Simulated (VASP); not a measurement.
A run of VASP 6.6.1 is set up as follows.

INCAR

```
PREC     = Accurate       # precision mode
ENCUT    = 520            # plane-wave cutoff, eV
EDIFF    = 1E-6           # SCF threshold, eV
ISMEAR   = 0              # smearing method
SIGMA    = 0.1            # smearing width, eV
LREAL    = False          # projectors in reciprocal space
LASPH    = True           # aspherical terms in the spheres
NELM     = 80             # most SCF steps
ALGO     = Fast           # electronic algorithm
ISIF     = 2              # what is computed and relaxed
LWAVE    = False          # write WAVECAR
LCHARG   = False          # write CHGCAR
GGA      = PS             # functional
NBANDS   = 28             # bands
```

Contents of KPOINTS:

```
regular mesh
0
Gamma
  6 6 2
```

POSCAR

```
Pt
1.0
    4.3006861589      0.0000000000      0.0000000000
   -2.1503430795      3.7245034674      0.0000000000
    0.0000000000      0.0000000000      4.9248708735
Pt
4
Direct
    0.0000000000      0.0000000000      0.2500000000
    0.0000000000      0.0000000000      0.7500000000
    0.3333333333      0.6666666667      0.7500000000
    0.6666666667      0.3333333333      0.2500000000
```

Potentials or basis: VASP PAW PBE potentials, release 64 (Pt).

Launch:

```console
$ cat potpaw_PBE.64/Pt/POTCAR > POTCAR
$ mpirun -np 1 vasp_std > vasp.out
```

Q: Predict the band gap on the k mesh.

A: Zero (bands 20 and 21 overlap by 1.68 eV).

Q: What does it give for the pressure?

A: -0.5 GPa.

Stress tensor (GPa, compression positive):
```
-0.46  0.00  0.00
 0.00 -0.46  0.00
 0.00  0.00 -0.61
```

Caveat: the k points lie up to 0.64 Å⁻¹ apart, too coarse for converged energies and pressures of a metal; the PAW data sets were made with another functional, which shifts forces and pressure a little; spin-orbit coupling is left out, which moves the levels of the heavy elements.

Cost: the PBEsol single point behind this (4 atoms in its input) took 20 s on one MPI rank of Intel Xeon Platinum 8559C (Emerald Rapids). The host was shared with other jobs, which can slow a run.
